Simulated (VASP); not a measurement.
A run of VASP 6.6.1:

The input INCAR:

```
SYSTEM = Cu3Au
  ALGO = Normal
  EDIFF = 1E-6
  ENCUT = 400
  GGA = CA
  GGA_COMPAT = .False.
  ISIF = 2
  ISMEAR = 1
  LASPH = .True.
  LCHARG = .False.
  LMAXMIX = 4
  LORBIT = 11
  LREAL = .False.
  LSORBIT = .True.
  LWAVE = .False.
  MAGMOM = 0 0 0 0 0 0 0 0 0 0 0 0
  NELM = 200
  PREC = Accurate
  SIGMA = 0.1
```

Contents of KPOINTS:

```
k-points
0
Gamma
  9 9 9
```

The input POSCAR:

```
Cu3Au
1.0
    3.7400000000      0.0000000000      0.0000000000
    0.0000000000      3.7400000000      0.0000000000
    0.0000000000      0.0000000000      3.7400000000
Au Cu
1 3
Direct
    0.0000000000      0.0000000000      0.0000000000
    0.5000000000      0.5000000000      0.0000000000
    0.5000000000      0.0000000000      0.5000000000
    0.0000000000      0.5000000000      0.5000000000
```

Potentials or basis: VASP PAW LDA potentials, release 64 (Au, Cu).

Command:

```sh
$ cat potpaw_LDA.64/Au/POTCAR potpaw_LDA.64/Cu/POTCAR > POTCAR
$ mpirun -np 1 vasp_ncl > vasp.out
```

Hardware: 1 thread of Intel(R) Xeon(R) 6975P-C (Granite Rapids) (shared host).

**Question.** How long does it take, and how much memory?

**Answer.** Run time: 52 s on 1 thread of Intel(R) Xeon(R) 6975P-C (Granite Rapids) (shared host), peak memory 0.23 GiB. Counts: scf iterations 17, k points 35.
